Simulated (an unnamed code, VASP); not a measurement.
**Al2O3 in VASP and in the unnamed code**

Contents of INCAR:

```
  ALGO = Normal
  EDIFF = 1E-7
  EDIFFG = -0.002
  ENCUT = 600
  GGA_COMPAT = F
  IBRION = 2
  ISIF = 3
  ISMEAR = 0
  LASPH = T
  LCHARG = F
  LREAL = F
  LWAVE = F
  NELM = 120
  NELMIN = 4
  NSW = 100
  PREC = Accurate
  SIGMA = 0.02
```

File KPOINTS:

```
k-points
0
Gamma
  6 6 6
```

The input POSCAR:

```
Al2O3
1.0
    2.3790760000      1.3735601700      4.3299000000
   -2.3790760000      1.3735601700      4.3299000000
    0.0000000000     -2.7471203400      4.3299000000
Al O
4 6
Direct
    0.3522900000      0.3522900000      0.3522900000
    0.1477100000      0.1477100000      0.1477100000
    0.6477100000      0.6477100000      0.6477100000
    0.8522900000      0.8522900000      0.8522900000
    0.5562100000      0.9437900000      0.2500000000
    0.2500000000      0.5562100000      0.9437900000
    0.9437900000      0.2500000000      0.5562100000
    0.4437900000      0.0562100000      0.7500000000
    0.7500000000      0.4437900000      0.0562100000
    0.0562100000      0.7500000000      0.4437900000
```

Input for the unnamed code:

```yaml
crystal:
  lattice:
    - [2.379076, 1.37356017, 4.3299]
    - [-2.379076, 1.37356017, 4.3299]
    - [0.0, -2.74712034, 4.3299]
  atoms:
    - { symbol: Al, position: [0.35229, 0.35229, 0.35229] }
    - { symbol: Al, position: [0.14771, 0.14771, 0.14771] }
    - { symbol: Al, position: [0.64771, 0.64771, 0.64771] }
    - { symbol: Al, position: [0.85229, 0.85229, 0.85229] }
    - { symbol: O, position: [0.55621, 0.94379, 0.25] }
    - { symbol: O, position: [0.25, 0.55621, 0.94379] }
    - { symbol: O, position: [0.94379, 0.25, 0.55621] }
    - { symbol: O, position: [0.44379, 0.05621, 0.75] }
    - { symbol: O, position: [0.75, 0.44379, 0.05621] }
    - { symbol: O, position: [0.05621, 0.75, 0.44379] }
basis:
  ecutwfc: 420
kpoints:
  mp_grid: { grid: [6, 6, 6] }
hamiltonian:
  xc: lda
  pseudopotentials: { kind: paw, paw: { folder: soft_1 } }
scf:
  occupations: { method: gaussian, width: 0.02 }
output:
  forces: true
  stress: true
  eigenvalues: true
relax:
  adjacent_minimum: "off"
  f_tol: 0.002
  max_steps: 80
  cell: { stress_tol: 0.02 }
```

Alike in both runs: task relaxation of cell and atoms; functional LDA; k mesh 6 × 6 × 6; occupations gaussian, width 0.02 eV; no spin polarisation.

|  | VASP | unnamed code |
| --- | --- | --- |
| version | VASP 6.6.1 | unnamed code |
| potentials or method | VASP PAW LDA potentials, release 64 (Al, O) | scalar-relativistic, plane waves, PAW |
| plane-wave cutoff (eV) | 600 | 420 |
| valence electrons in the cell | 48 | 48 |

```tsv
	VASP	unnamed code	unnamed code less VASP
gap on the k mesh at the Fermi level, each at its own relaxed structure (eV)	6.42	6.44	+0.021
relaxed volume (Å³/atom)	8.34	8.32	-0.017
relaxed length of the cell vector where the two differ most in proportion (Å)	5.093	5.091	-0.0027
```

The unnamed code warns that its potentials were made for another functional, while VASP's fit it. LDA's correlation is that of Perdew and Zunger in VASP and of Perdew and Wang (1992) in the unnamed code.

How long it took:

- unnamed code: 9.1 s of wall time on 8 threads of an Intel Xeon Platinum 8259CL (Skylake/Cascade Lake), started by `dft run input.yaml --threads 8 --pin off --max-ram 24576MiB --backend cpu --events-out ev --progress --plain --runs-dir out`.

Each time is that of a single run on a shared host, so it is rough. The unnamed code's time covers its whole relaxation, of 8 steps. The unnamed code was a development build. These times show the scale of the cost.
